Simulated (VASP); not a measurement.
Zn3N2, 40 atoms in the cell. The structure is cubic, space group Ia-3 (No. 206). The conventional cell has a = 9.731 Å, b = 9.731 Å, c = 9.731 Å, α = 90.00°, β = 90.00°, γ = 90.00°. Zn (site symmetry 1) has 4 N at 1.99 to 2.29 Å and 5 Zn at 2.70 to 2.76 Å within 2.8 Å. N (site symmetry 2) has 6 Zn at 1.99 to 2.29 Å within 2.6 Å. N (site symmetry -3) has 6 Zn at 2.11 Å within 2.8 Å. 

```yaml
Program: VASP 6.6.1
Task: single point
Functional: PBE
Potentials_or_basis: VASP PAW PBE potentials, release 64 (Zn, N)
Cutoff: 600 eV
k_mesh: 4 × 4 × 4
Occupations: gaussian, width 0.05 eV
Spin: no spin polarisation
Dipole_correction: no
Further_INCAR_settings: LREAL = Auto; ALGO = Normal; EDIFF = 1e-06; NBANDS = 210
```

Potentials or basis: VASP PAW PBE potentials, release 64 (Zn, N).

Command:

```sh
$ cat potpaw_PBE.64/Zn/POTCAR potpaw_PBE.64/N/POTCAR > POTCAR
$ mpirun -np 1 vasp_std > vasp.out
```

Hardware: 1 thread of Intel(R) Xeon(R) 6975P-C (Granite Rapids), on a shared host.

**Question.** How long does it take, and how much memory?

**Answer.** Wall time 31 min on 1 thread of Intel(R) Xeon(R) 6975P-C (Granite Rapids), on a shared host, peak memory 1 GiB. Counts: scf iterations 20, k points 8.
